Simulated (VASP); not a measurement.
# HC31N (a cell with a defect) in VASP: single point with PBE

Aim: the single point of HC31N (a cell with a defect) with PBE.

Program: VASP 6.6.1. These are calculated values, not measurements. Logs are shortened: lines on timing, memory, paths and dates and some standing lists are left out, and cuts for length are marked.

### Step 1. The cell of the first run

The cell holds a defect, 33 atoms: a = 6.186 Å, b = 6.186 Å, c = 6.186 Å, α = 109.47°, β = 109.47°, γ = 109.47°.

### Step 2. Single point, PBE, collinear spin

The input, INCAR:

```
ALGO = Normal
EDIFF = 1E-6
ENCUT = 520
GGA = PE
GGA_COMPAT = F
ISIF = 2
ISMEAR = -1
ISPIN = 2
LASPH = T
LCHARG = F
LORBIT = 11
LREAL = Auto
LWAVE = F
MAGMOM = 0.01 0.01 0.01 0.01 0.01 0.01 0.01 0.01 0.25 0.01 0.01 0 0.01 0.01 0.01 0 0 0.01 0 0 -0.01 0 0 0 -0.01 0.01 0.01 0 -0.01 0.01 0 0.14 0
NBANDS = 91
NELECT = 131.0
NELM = 200
NUPDOWN = 1.0
PREC = Accurate
SIGMA = 0.01
```

The input, KPOINTS:

```
k-points
0
Gamma
  1 1 1
```

The input, POSCAR:

```
HC31N
1.0
   -3.5716218665      3.5716218665      3.5716218665
    3.5716218665     -3.5716218665      3.5716218665
    3.5716218665      3.5716218665     -3.5716218665
C N H
31 1 1
Direct
    0.0045232488     -0.0060831272      0.0033010202
    0.0007145575      0.2511727544      0.7394850008
    0.0040569320      0.5036002340      0.5012406857
    0.0021973767      0.7541760594      0.2540617566
    0.2538440145      0.0028484027      0.7498924400
    0.2519023150      0.2554743188      0.5021985296
    0.1828853193      0.4339523950      0.1816688197
    0.2552870200      0.7541621670      0.0009663872
    0.5003579264      0.0360894580      0.4991259606
    0.5034368196      0.2554689836      0.2506664256
    0.5024622855      0.5035981735      0.0028255072
    0.5138408505      0.7525220420      0.7546415130
    0.7511230604      0.0028509674      0.2526113145
    0.7407253514      0.2511763665     -0.0005062220
    0.7548814943      0.5038437772      0.7536539567
    0.7558938765      0.7525053888      0.5125905118
    0.0073883104      0.0010730756      0.7508423164
    0.0003815298      0.2525183523      0.4956120598
   -0.0063744967      0.5033448381      0.2510495875
    0.0023202767      0.7491697168      0.0011008772
    0.2537161887      0.0072862219      0.5010329823
    0.2535743970      0.2465708066      0.2523448286
    0.2522558969      0.5033235689     -0.0075971414
    0.2568218614      0.7538143085      0.7488416864
    0.5022661283      0.0072729031      0.2524720491
    0.4968605600      0.2525276789     -0.0008397197
    0.5048191790      0.5032421223      0.7554359724
    0.7520715486      0.0010747235      0.0061481954
    0.7473676420      0.2547133512      0.7461385959
    0.7566856250      0.5032353543      0.5035868015
    0.7500771217      0.7538264728      0.2556178774
    0.5353777522      0.7480602600      0.5341294055
    0.0139803018      0.2667744185      0.0127870939
```

Potentials or basis: VASP PAW PBE potentials, release 64 (C, N, H).

Command:

```bash
$ cat potpaw_PBE.64/C/POTCAR potpaw_PBE.64/N/POTCAR potpaw_PBE.64/H/POTCAR > POTCAR
$ mpirun -np 1 vasp_gam > vasp.out
```

OUTCAR:

```text
EDIFF = 1E-6
   ENCUT = 520
   GGA = PE
   ISIF = 2
   ISMEAR = -1
   ISPIN = 2
   LASPH = T
   LORBIT = 11
   LREAL = Auto
   NELECT = 131.0
   NELM = 200
   NUPDOWN = 1.0
   PREC = Accurate

 ion  position               nearest neighbor table
   1  0.005  0.994  0.003-  20 1.51  22 1.55  28 1.58  17 1.58
   2  0.001  0.251  0.739-  18 1.51  23 1.56  17 1.59  29 1.59
   3  0.004  0.504  0.501-  19 1.53  18 1.53  30 1.53  24 1.55
   4  0.002  0.754  0.254-  19 1.53  21 1.55  20 1.56  31 1.56
   5  0.254  0.003  0.750-  17 1.52  26 1.53  24 1.54  21 1.55
   6  0.252  0.255  0.502-  22 1.53  18 1.54  21 1.54  27 1.55
   7  0.183  0.434  0.182-  33 1.04  22 1.51  23 1.51  19 1.51
   8  0.255  0.754  0.001-  23 1.53  25 1.55  20 1.56  24 1.56
   9  0.500  0.036  0.499-  29 1.48  21 1.48  25 1.48
  10  0.503  0.255  0.251-  22 1.53  26 1.54  25 1.54  30 1.55
  11  0.502  0.504  0.003-  23 1.53  26 1.53  27 1.53  31 1.55
  12  0.514  0.753  0.755-  32 1.41  28 1.52  27 1.53  24 1.58
  13  0.751  0.003  0.253-  28 1.52  18 1.53  31 1.54  25 1.55
  14  0.741  0.251  0.999-  26 1.51  19 1.56  28 1.59  29 1.59
  15  0.755  0.504  0.754-  29 1.51  20 1.53  27 1.55  30 1.55
[... 14 lines left out ...]
  30  0.757  0.503  0.504-  16 1.53   3 1.53  15 1.55  10 1.55
  31  0.750  0.754  0.256-  13 1.54  11 1.55   4 1.56  16 1.58
  32  0.535  0.748  0.534-  12 1.41  16 1.41
  33  0.014  0.267  0.013-   7 1.04

  LATTYP: Found a body centered cubic cell.
 ALAT       =     7.1432437330

  Lattice vectors:

 A1 = (  -3.5716218665,   3.5716218665,   3.5716218665)
 A2 = (   3.5716218665,  -3.5716218665,   3.5716218665)
 A3 = (   3.5716218665,   3.5716218665,  -3.5716218665)

Analysis of symmetry for initial positions (statically):
=====================================================================
 Subroutine PRICEL returns:
 Original cell was already a primitive cell.

 Routine SETGRP: Setting up the symmetry group for a
 body centered cubic supercell.

 Subroutine GETGRP returns: Found  1 space group operations
 (whereof  1 operations were pure point group operations)
 out of a pool of 48 trial point group operations.

The static configuration has the point symmetry C_1 .

Analysis of symmetry for dynamics (positions and initial velocities):
=====================================================================
 Subroutine PRICEL returns:
 Original cell was already a primitive cell.

 Routine SETGRP: Setting up the symmetry group for a
 body centered cubic supercell.

 Subroutine GETGRP returns: Found  1 space group operations
 (whereof  1 operations were pure point group operations)
 out of a pool of 48 trial point group operations.

The dynamic configuration has the point symmetry C_1 .

Analysis of structural, dynamic, and magnetic symmetry:
=====================================================================
 Subroutine PRICEL returns:
 Original cell was already a primitive cell.

 Routine SETGRP: Setting up the symmetry group for a
 body centered cubic supercell.

 Subroutine GETGRP returns: Found  1 space group operations
 (whereof  1 operations were pure point group operations)
 out of a pool of 48 trial point group operations.

The overall configuration has the point symmetry C_1 .

 Subroutine INISYM returns: Found  1 space group operations
 (whereof  1 operations are pure point group operations),
 and found     1 'primitive' translations

----------------------------------------------------------------------------------------

                                     Primitive cell

  volume of cell :     182.2453

  direct lattice vectors                    reciprocal lattice vectors
    -3.571621867  3.571621867  3.571621867     0.000000000  0.139992423  0.139992423
     3.571621867 -3.571621867  3.571621867     0.139992423  0.000000000  0.139992423
     3.571621867  3.571621867 -3.571621867     0.139992423  0.139992423  0.000000000

  length of vectors
     6.186230538  6.186230538  6.186230538     0.197979184  0.197979184  0.197979184

[... 101 lines left out ...]
   number of dos      NEDOS =    301   number of ions     NIONS =     33
   total plane-waves  NPLWV = 110592
   dimension x,y,z NGX =    48 NGY =   48 NGZ =   48
   dimension x,y,z NGXF=    96 NGYF=   96 NGZF=   96
   ions per type =              31   1   1
   NGX,Y,Z   is equivalent  to a cutoff of  12.90, 12.90, 12.90 a.u.
   NGXF,Y,Z  is equivalent  to a cutoff of  25.80, 25.80, 25.80 a.u.
 SYSTEM =  unknown system
   PREC   = accura    normal or accurate (medium, high low for compatibility)
   ISTART =      0    job   : 0-new  1-cont  2-samecut
   ICHARG =      2    charge: 1-file 2-atom 10-const
   ISPIN  =      2    spin polarized calculation?
   LNONCOLLINEAR =      F non collinear calculations
   LSORBIT =      F    spin-orbit coupling
   LASPH  =      T    aspherical Exc in radial PAW
   ENCUT  =  520.0 eV  38.22 Ry    6.18 a.u.  11.50 11.50 11.50*2*pi/ulx,y,z
   NELM   =    200;   NELMIN=  2; NELMDL= -5     # of ELM steps
   EDIFF  = 0.1E-05   stopping-criterion for ELM
   LREAL  =      T    real-space projection
   EDIFFG = 0.1E-04   stopping-criterion for IOM
   NSW    =      0    number of steps for IOM
   IBRION =     -1    ionic relax: 0-MD 1-quasi-New 2-CG
   NFREE  =      0    steps in history (QN), initial steepest desc. (CG)
   ISIF   =      2    stress and relaxation
   ISYM   =      2    0-nonsym 1-usesym 2-fastsym
   POTIM  = 0.5000    time-step for ionic-motion
   TEBEG  =    0.0;   TEEND  =   0.0 temperature during run
   PSTRESS=    0.0 pullay stress
   NELECT =     131.0000    total number of electrons
   NUPDOWN=       1.0000    fix difference up-down
   EMIN   =  10.00;   EMAX   =-10.00  energy-range for DOS
   EFERMI =   0.00;   METHOD = LEGACY
   ISMEAR =    -1;   SIGMA  =   0.01  broadening in eV -4-tet -1-fermi 0-gaus
   EFERMI_NEDOS =   21; number of points for ismear=-14 and -15
   IALGO  =     38    algorithm
   IMIX   =      4    mixing-type and parameters
     AMIX     =   0.40;   BMIX     =  1.00
     AMIX_MAG =   1.60;   BMIX_MAG =  1.00
  volume/ion in A,a.u.               =       5.52        37.27
  Fermi-wavevector in a.u.,A,eV,Ry     =   1.466492  2.771269 29.260686  2.150600
  Thomas-Fermi vector in A             =   2.582223
   LORBIT       =     11    0 simple, 1 ext, 2 COOP (PROOUT), +10 PAW based schemes
   GGA     = PE    functional components
   LHFCALC =     F    Hartree Fock is set to
   AEXX    =    0.0000 exact exchange contribution
   IVDW    =     0    specifies the selected vdW correction
   LEPSILON=     F    determine dielectric tensor
   LRPA    =     F    only Hartree local field effects (RPA)
 spin polarized calculation
  energy-cutoff  :      520.00
  volume of cell :      182.25
 maximum number of plane-waves:      2461
 NGX is ok and might be reduce to    48

 number of electron     131.0000001 magnetization       1.0000010

 Free energy of the ion-electron system (eV)
  ---------------------------------------------------
  ext. energy  EPLUGINS =         0.00000000
  ---------------------------------------------------
  free energy    TOTEN  =      -269.01524827 eV

  energy without entropy =     -269.01524827  energy(sigma->0) =     -269.01524827

 E-fermi :  10.8434     XC(G=0): -13.2982

 val. band max:       12.6760331179   @ k =   0.0000   0.0000   0.0000
 cond. band min:      13.4469621493   @ k =   0.0000   0.0000   0.0000
 fundamental gap:      0.7709290314
 Fermi energy:        12.9370583246

 spin component 1

 k-point     1 :       0.0000    0.0000    0.0000
  band No.  band energies     occupation
      1     -12.1277      1.00000
      2      -8.9940      1.00000
      3      -8.4580      1.00000
      4      -7.6748      1.00000
      5      -7.6281      1.00000
      6      -7.6248      1.00000
[... 69 lines left out ...]
     76      17.0315      0.00000
     77      17.1682      0.00000
 Fermi energy:        10.8433697706

 spin component 2

 k-point     1 :       0.0000    0.0000    0.0000
  band No.  band energies     occupation
      1     -12.0799      1.00000
      2      -8.8795      1.00000
      3      -8.3951      1.00000
      4      -7.6431      1.00000
      5      -7.6041      1.00000
      6      -7.5900      1.00000
[... 69 lines left out ...]
     76      17.0943      0.00000
     77      17.1951      0.00000
 [bands above 77 left out]

------------------------ aborting loop because EDIFF is reached ----------------------------------------

  FORCE on cell =-STRESS in cart. coord.  units (eV):
  Direction    XX          YY          ZZ          XY          YZ          ZX
  --------------------------------------------------------------------------------------
  -------------------------------------------------------------------------------------
  Total       31.9668380     42.5807330     31.9893999     -1.6668286     -1.6688850      8.2094780
  in kB      281.0307561    374.3409209    281.2291046    -14.6536267    -14.6717051     72.1721620
  external PRESSURE =     312.2002605 kB  Pullay stress =       0.0000000 kB

 VOLUME and BASIS-vectors are now :
 -----------------------------------------------------------------------------
  energy-cutoff  :      520.00
  volume of cell :      182.25
      direct lattice vectors                 reciprocal lattice vectors
    -3.571621867  3.571621867  3.571621867     0.000000000  0.139992423  0.139992423
     3.571621867 -3.571621867  3.571621867     0.139992423  0.000000000  0.139992423
     3.571621867  3.571621867 -3.571621867     0.139992423  0.139992423  0.000000000

 POSITION                                       TOTAL-FORCE (eV/Angst)
 -----------------------------------------------------------------------------------
      3.54553     -3.52195      3.55426         0.229201     -0.390431      0.229809
      3.53570      1.74662     -1.74151        -0.085936      0.118198     -0.152425
      3.57442      0.00606      0.02292         0.195824     -0.417287      0.327354
      3.59320     -1.77837      1.79407        -0.037796      0.345506      0.043038
      1.78187      3.57479     -1.76152        -0.134677     -0.252555     -0.109912
      1.80642      1.78091      0.01849         0.269351     -0.140404      0.022602
[... 25 lines left out ...]
      2.66733      1.14809      2.67625         0.186303     -0.329080      0.185178
      0.94856     -0.85721      0.95708        -0.255865     -0.238547     -0.255083
 -----------------------------------------------------------------------------------
    total drift:                                0.040570      0.026860      0.092914

  FREE ENERGIE OF THE ION-ELECTRON SYSTEM (eV)
  ---------------------------------------------------
  free  energy   TOTEN  =      -269.0152482716 eV

  energy  without entropy=     -269.0152482716  energy(sigma->0) =     -269.01524827

 total charge

# of ion       s       p       d       tot
------------------------------------------
    1        0.833   1.757   0.000   2.590
    2        0.830   1.743   0.000   2.573
    3        0.830   1.781   0.000   2.611
    4        0.820   1.762   0.000   2.582
    5        0.828   1.781   0.000   2.609
    6        0.823   1.777   0.000   2.600
[... 25 lines left out ...]
   32        1.241   2.714   0.000   3.954
   33        0.758   0.104   0.000   0.862
--------------------------------------------------
tot         27.704  57.918   0.000  85.622

 magnetization (x)

# of ion       s       p       d       tot
------------------------------------------
    1        0.002   0.007   0.000   0.009
    2        0.003   0.005   0.000   0.008
    3        0.007   0.004   0.000   0.011
    4        0.001   0.005   0.000   0.006
    5        0.006   0.003   0.000   0.008
    6        0.002   0.013   0.000   0.015
[... 25 lines left out ...]
   32        0.025   0.136   0.000   0.161
   33       -0.001   0.003   0.000   0.002
--------------------------------------------------
tot          0.114   0.480   0.000   0.594
```

It used 110 s of CPU time on 1 thread of Intel(R) Xeon(R) Processor (Emerald Rapids), on a shared host.

Results:

| Item | Value |
| --- | --- |
| Free energy | -269.0152 eV |
| Largest force | 0.829 eV/Å |
| Net moment | 1.00 μB per cell |
| Site moments | C +0.01, +0.03, +0.29, -0.00, +0.00, -0.01 (each value once); N +0.16; H +0.00 μB |
| Valence electrons inside the program's atomic spheres | C 2.59, 2.57, 2.61, 2.58, 2.60, 2.72, 2.63, 2.62, 2.64 (each value once); N 3.95; H 0.86 |

Forces in eV/Å, atoms in the order of the input:
```
C    0.229 -0.390  0.230
C   -0.086  0.118 -0.152
C    0.196 -0.417  0.327
C   -0.038  0.346  0.043
C   -0.135 -0.253 -0.110
C    0.269 -0.140  0.023
C    0.566  0.221  0.565
C    0.043  0.342 -0.037
C   -0.525  0.116 -0.522
C    0.021 -0.139  0.271
C    0.324 -0.417  0.200
C    0.439  0.407 -0.340
C   -0.116 -0.255 -0.137
C   -0.145  0.113 -0.088
C   -0.148  0.134 -0.141
C   -0.330  0.413  0.434
C   -0.321 -0.209  0.107
C   -0.346  0.403  0.058
C    0.185  0.035  0.063
C   -0.302  0.209 -0.299
C   -0.025 -0.065 -0.149
C   -0.126  0.135 -0.129
C    0.060  0.036  0.190
C   -0.157  0.032  0.139
C   -0.144 -0.069 -0.026
C    0.055  0.404 -0.345
C    0.181 -0.160  0.006
C    0.109 -0.209 -0.329
C    0.194 -0.033  0.195
C    0.007 -0.165  0.176
C    0.136  0.026 -0.154
N    0.186 -0.329  0.185
H   -0.256 -0.239 -0.255
```

Caveat: the k points lie up to 1.24 Å⁻¹ apart, too coarse for converged energies, forces and pressures; the cell carries a net charge on a neutralising background, which shifts energy and pressure; the cell is charged against a uniform background, so pressure and absolute levels hang on convention; the total moment is fixed, so each spin has its own Fermi level and the state may be an excited one.
